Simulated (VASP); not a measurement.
Ir3Rh: single point with LDA

Crystal: Ir3Rh.

```xyz
4
Lattice="3.7958 0.0000 0.0000 0.0000 3.7958 0.0000 0.0000 0.0000 3.7958" Properties=species:S:1:pos:R:3 pbc="T T T"
Rh    0.0000    0.0000    0.0000
Ir    0.0000    1.8979    1.8979
Ir    1.8979    0.0000    1.8979
Ir    1.8979    1.8979    0.0000
```

```json
{"Program": "VASP 6.6.1", "Task": "single point", "Functional": "LDA", "Potentials or basis": "VASP PAW LDA potentials, release 64 (Rh_pv, Ir)", "Cutoff": "500 eV", "k mesh": "5 × 5 × 5", "Occupations": "fermi-dirac, width 0.1 eV", "Spin": "no spin polarisation", "Dipole correction": "no", "Further INCAR settings": "ALGO = Normal; EDIFF = 1e-06; NBANDS = 29"}
```

The pressure is 2.6 GPa and the band gap on the k mesh is zero (bands 21 and 22 overlap by 2.02 eV).

Levels at points of the mesh, in eV from the Fermi level:
```tsv
k point	band 18	band 19	band 20	band 21	band 22	band 23
(0.00, 0.00, 0.00)	1.04	1.04	1.04	1.07	1.67	1.67
```

Wall time 10 s on 1 thread of Intel Xeon 8481C, on a shared host, peak memory 0.15 GiB.

Caveat: spin-orbit coupling is left out, which moves the levels of the heavy elements.
